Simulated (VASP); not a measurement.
# Fe (Pm-3m) in VASP: a series of runs

Fe is run at these levels: revPBE; tasks: single point.

Everything below comes from runs of VASP 6.6.1. Logs are shortened: lines on timing, memory, paths and dates and some standing lists are left out, and cuts for length are marked.

## (1) The cell of the first run

It takes space group Pm-3m (No. 221, cubic). The conventional cell has a = 2.342 Å, b = 2.342 Å, c = 2.342 Å, α = 90.00°, β = 90.00°, γ = 90.00°. Fe (site symmetry m-3m) has 6 Fe at 2.34 Å within 3.1 Å.

## (2) Single point, revPBE (volume scaled by 1.08)

Input file INCAR:

```
PREC = Accurate
ENCUT = 520
EDIFF = 1E-6
ISMEAR = -1
SIGMA = 0.1
LREAL = F
LASPH = T
NELM = 80
ALGO = Normal
ISIF = 2
LWAVE = F
LCHARG = F
GGA = RE
NBANDS = 10
```

Input file KPOINTS:

```
regular mesh
0
Gamma
  15 15 15
```

Input file POSCAR:

```
Fe
1.0
    2.3420307019      0.0000000000      0.0000000000
    0.0000000000      2.3420307019      0.0000000000
    0.0000000000      0.0000000000      2.3420307019
Fe
1
Direct
    0.0000000000      0.0000000000      0.0000000000
```

Potentials or basis: VASP PAW PBE potentials, release 64 (Fe).

The run is started by

```bash
> cat potpaw_PBE.64/Fe/POTCAR > POTCAR
> mpirun -np 1 vasp_std > vasp.out
```

OUTCAR:

```text
PREC = Accurate
   ENCUT = 520
   EDIFF = 1E-6
   ISMEAR = -1
   LREAL = F
   LASPH = T
   NELM = 80
   ISIF = 2
   GGA = RE

 ion  position               nearest neighbor table
   1  0.000  0.000  0.000-

  LATTYP: Found a simple cubic cell.
 ALAT       =     2.3420307019

  Lattice vectors:

 A1 = (   2.3420307019,   0.0000000000,   0.0000000000)
 A2 = (   0.0000000000,   2.3420307019,   0.0000000000)
 A3 = (   0.0000000000,   0.0000000000,   2.3420307019)

Analysis of symmetry for initial positions (statically):
=====================================================================
 Subroutine PRICEL returns:
 Original cell was already a primitive cell.

 Routine SETGRP: Setting up the symmetry group for a
 simple cubic supercell.

 Subroutine GETGRP returns: Found 48 space group operations
 (whereof 48 operations were pure point group operations)
 out of a pool of 48 trial point group operations.

The static configuration has the point symmetry O_h .

Analysis of symmetry for dynamics (positions and initial velocities):
=====================================================================
 Subroutine PRICEL returns:
 Original cell was already a primitive cell.

 Routine SETGRP: Setting up the symmetry group for a
 simple cubic supercell.

 Subroutine GETGRP returns: Found 48 space group operations
 (whereof 48 operations were pure point group operations)
 out of a pool of 48 trial point group operations.

The dynamic configuration has the point symmetry O_h .

 Subroutine INISYM returns: Found 48 space group operations
 (whereof 48 operations are pure point group operations),
 and found     1 'primitive' translations

----------------------------------------------------------------------------------------

                                     Primitive cell

  volume of cell :      12.8463

  direct lattice vectors                    reciprocal lattice vectors
     2.342030702  0.000000000  0.000000000     0.426979885  0.000000000  0.000000000
     0.000000000  2.342030702  0.000000000     0.000000000  0.426979885  0.000000000
     0.000000000  0.000000000  2.342030702     0.000000000  0.000000000  0.426979885

  length of vectors
     2.342030702  2.342030702  2.342030702     0.426979885  0.426979885  0.426979885

  position of ions in fractional coordinates (direct lattice)
     0.000000000  0.000000000  0.000000000

  ion indices of the primitive-cell ions
   primitive index   ion index
                 1           1
[... 71 lines left out ...]
   NELM   =     80;   NELMIN=  2; NELMDL= -5     # of ELM steps
   EDIFF  = 0.1E-05   stopping-criterion for ELM
   LREAL  =      F    real-space projection
   EDIFFG = 0.1E-04   stopping-criterion for IOM
   NSW    =      0    number of steps for IOM
   IBRION =     -1    ionic relax: 0-MD 1-quasi-New 2-CG
   NFREE  =      0    steps in history (QN), initial steepest desc. (CG)
   ISIF   =      2    stress and relaxation
   ISYM   =      2    0-nonsym 1-usesym 2-fastsym
   POTIM  = 0.5000    time-step for ionic-motion
   TEBEG  =    0.0;   TEEND  =   0.0 temperature during run
   PSTRESS=    0.0 pullay stress
   NELECT =       8.0000    total number of electrons
   NUPDOWN=      -1.0000    fix difference up-down
   EMIN   =  10.00;   EMAX   =-10.00  energy-range for DOS
   EFERMI =   0.00;   METHOD = LEGACY
   ISMEAR =    -1;   SIGMA  =   0.10  broadening in eV -4-tet -1-fermi 0-gaus
   EFERMI_NEDOS =   21; number of points for ismear=-14 and -15
   IALGO  =     38    algorithm
   IMIX   =      4    mixing-type and parameters
     AMIX     =   0.40;   BMIX     =  1.00
     AMIX_MAG =   1.60;   BMIX_MAG =  1.00
  volume/ion in A,a.u.               =      12.85        86.69
  Fermi-wavevector in a.u.,A,eV,Ry     =   1.398016  2.641868 26.591902  1.954450
  Thomas-Fermi vector in A             =   2.521216
   LORBIT       =      0    0 simple, 1 ext, 2 COOP (PROOUT), +10 PAW based schemes
   GGA     = RE    functional components
   LHFCALC =     F    Hartree Fock is set to
   AEXX    =    0.0000 exact exchange contribution
   IVDW    =     0    specifies the selected vdW correction
   LEPSILON=     F    determine dielectric tensor
   LRPA    =     F    only Hartree local field effects (RPA)
 non-spin polarized calculation
  energy-cutoff  :      520.00
  volume of cell :       12.85
 maximum number of plane-waves:       356
 NGX is ok and might be reduce to    18
   NGX =  9   NGY =  9   NGZ =  9

 number of electron       7.9999996 magnetization

 Free energy of the ion-electron system (eV)
  ---------------------------------------------------
  ext. energy  EPLUGINS =         0.00000000
  ---------------------------------------------------
  free energy    TOTEN  =        -6.71779231 eV

  energy without entropy =       -6.62839386  energy(sigma->0) =       -6.67309309

 E-fermi :   4.9245     XC(G=0): -12.3063

 val. band max:        4.9156653697   @ k =   0.4000   0.2667   0.2000
 cond. band min:       4.9317214474   @ k =   0.2667   0.0667   0.0000
 fundamental gap:      0.0160560777
 Fermi energy:         4.9245240420

 k-point     1 :       0.0000    0.0000    0.0000
  band No.  band energies     occupation
      1      -2.8015      2.00000
      2       1.6173      2.00000
      3       1.6173      2.00000
      4       5.7682      0.00043
      5       5.7682      0.00043
      6       5.7682      0.00043
      7      24.4372      0.00000
      8      24.4372      0.00000
      9      24.4372      0.00000
     10      28.2262      0.00000
[... 287 lines left out ...]
 k-point    24 :       0.3333    0.2000    0.0000
  band No.  band energies     occupation
      1       0.7724      2.00000
      2       2.3532      2.00000
      3       3.2684      2.00000
      4       4.8029      1.54298
      5       4.9918      0.67557
      6       5.4095      0.01554
      7      13.6876      0.00000
      8      20.7998      0.00000
      9      29.0251      0.00000
     10      30.0152      0.00000

 [... further k-points ...]
[... 5 lines left out ...]
  --------------------------------------------------------------------------------------
  -------------------------------------------------------------------------------------
  Total       -1.0456080     -1.0456080     -1.0456080     -0.0000000     -0.0000000      0.0000000
  in kB     -130.4072418   -130.4072418   -130.4072418     -0.0000000     -0.0000000      0.0000000
  external PRESSURE =    -130.4072418 kB  Pullay stress =       0.0000000 kB

 VOLUME and BASIS-vectors are now :
 -----------------------------------------------------------------------------
  energy-cutoff  :      520.00
  volume of cell :       12.85
      direct lattice vectors                 reciprocal lattice vectors
     2.342030702  0.000000000  0.000000000     0.426979885  0.000000000  0.000000000
     0.000000000  2.342030702  0.000000000     0.000000000  0.426979885  0.000000000
     0.000000000  0.000000000  2.342030702     0.000000000  0.000000000  0.426979885

 POSITION                                       TOTAL-FORCE (eV/Angst)
 -----------------------------------------------------------------------------------
      0.00000      0.00000      0.00000         0.000000      0.000000      0.000000
 -----------------------------------------------------------------------------------
    total drift:                                0.000000      0.000000      0.000000

  FREE ENERGIE OF THE ION-ELECTRON SYSTEM (eV)
  ---------------------------------------------------
  free  energy   TOTEN  =        -6.7177923132 eV

  energy  without entropy=       -6.6283938593  energy(sigma->0) =       -6.67309309
```

Run time: 8.2 s. Hardware: 1 thread of Intel Xeon Platinum 8488C (Sapphire Rapids), shared host; peak memory 0.13 GiB.

Results:

```
Free energy            : -6.7178 eV
Pressure               : -13.0 GPa
Band gap on the k mesh : zero (band 4 reaches 6.69 eV, above the bottom of band 5 at 4.35 eV)
```

Caveat: the PAW data sets were made with another functional, which shifts forces and pressure a little; the run has no spin polarisation. Spin polarisation is off, so any magnetic state and its effect on volume and gap are missing.

## (3) Single point, revPBE (volume scaled by 1.12)

Input file INCAR:

```
SYSTEM = Fe
ALGO     = Normal         ! electronic algorithm
EDIFF    = 1E-6           ! SCF threshold, eV
ENCUT    = 520            ! plane-wave cutoff, eV
GGA      = RE             ! functional
ISIF     = 2              ! what is computed and relaxed
ISMEAR   = -1             ! smearing method
LASPH    = .TRUE.         ! aspherical terms in the spheres
LCHARG   = .FALSE.        ! write CHGCAR
LREAL    = .FALSE.        ! projectors in reciprocal space
LWAVE    = .FALSE.        ! write WAVECAR
NBANDS   = 10             ! bands
NELM     = 100            ! most SCF steps
PREC     = Accurate       ! precision mode
SIGMA    = 0.1            ! smearing width, eV
```

Input file KPOINTS:

```
k-points
0
G
  15 15 15
  0 0 0
```

Input file POSCAR:

```
Fe
1.0
    2.3705948671      0.0000000000      0.0000000000
    0.0000000000      2.3705948671      0.0000000000
    0.0000000000      0.0000000000      2.3705948671
Fe
1
Direct
    0.0000000000      0.0000000000      0.0000000000
```

Potentials or basis: VASP PAW PBE potentials, release 64 (Fe).

The run is started by

```bash
> cat potpaw_PBE.64/Fe/POTCAR > POTCAR
> mpirun -np 1 vasp_std > vasp.out
```

OUTCAR:

```text
SYSTEM = Fe
   EDIFF = 1E-6
   ENCUT = 520
   GGA = RE
   ISIF = 2
   ISMEAR = -1
   LASPH = .TRUE.
   LREAL = .FALSE.
   NELM = 100
   PREC = Accurate

 ion  position               nearest neighbor table
   1  0.000  0.000  0.000-

  LATTYP: Found a simple cubic cell.
 ALAT       =     2.3705948671

  Lattice vectors:

 A1 = (   2.3705948671,   0.0000000000,   0.0000000000)
 A2 = (   0.0000000000,   2.3705948671,   0.0000000000)
 A3 = (   0.0000000000,   0.0000000000,   2.3705948671)

[... 481 lines left out ...]
      2       2.1420      2.00000
      3       3.0086      2.00000
      4       4.4740      1.50888
      5       4.6485      0.69834
      6       5.0475      0.01966
      7      13.0923      0.00000
      8      20.0789      0.00000
      9      28.1480      0.00000
     10      29.0893      0.00000

 [... further k-points ...]
[... 5 lines left out ...]
  --------------------------------------------------------------------------------------
  -------------------------------------------------------------------------------------
  Total       -1.4422366     -1.4422366     -1.4422366      0.0000000      0.0000000     -0.0000000
  in kB     -173.4503126   -173.4503126   -173.4503126      0.0000000      0.0000000     -0.0000000
  external PRESSURE =    -173.4503126 kB  Pullay stress =       0.0000000 kB

 VOLUME and BASIS-vectors are now :
 -----------------------------------------------------------------------------
  energy-cutoff  :      520.00
  volume of cell :       13.32
      direct lattice vectors                 reciprocal lattice vectors
     2.370594867  0.000000000  0.000000000     0.421835048  0.000000000  0.000000000
     0.000000000  2.370594867  0.000000000     0.000000000  0.421835048  0.000000000
     0.000000000  0.000000000  2.370594867     0.000000000  0.000000000  0.421835048

 POSITION                                       TOTAL-FORCE (eV/Angst)
 -----------------------------------------------------------------------------------
      0.00000      0.00000      0.00000         0.000000      0.000000      0.000000
 -----------------------------------------------------------------------------------
    total drift:                                0.000000      0.000000      0.000000

  FREE ENERGIE OF THE ION-ELECTRON SYSTEM (eV)
  ---------------------------------------------------
  free  energy   TOTEN  =        -6.6724046219 eV

  energy  without entropy=       -6.5779948388  energy(sigma->0) =       -6.62519973
```

stdout:

```text
POSCAR found type information on POSCAR Fe
 POSCAR found :  1 types and       1 ions
 scaLAPACK will be used
 -----------------------------------------------------------------------------
|                                                                             |
|                                                                             |
|     You enforced a specific xc type in the INCAR file but a different       |
|     I HOPE YOU KNOW WHAT YOU ARE DOING!                                     |
|                                                                             |
 -----------------------------------------------------------------------------

 LDA part: xc-table for (Slater+PW92), standard interpolation
 POSCAR, INCAR and KPOINTS ok, starting setup
 FFT: planning ... GRIDC
 FFT: planning ... GRID_SOFT
 FFT: planning ... GRID
 WAVECAR not read
 entering main loop
```

Run time: 8 s. Hardware: 1 thread of Intel Xeon Platinum 8488C (Sapphire Rapids), shared host; peak memory 0.13 GiB.

Results:

* Free energy: -6.6724 eV
* Pressure: -17.3 GPa
* Band gap on the k mesh: zero (band 4 reaches 6.26 eV, above the bottom of band 5 at 4.04 eV)

Caveat: the PAW data sets were made with another functional, which shifts forces and pressure a little; the run has no spin polarisation. Spin polarisation is off, so any magnetic state and its effect on volume and gap are missing.
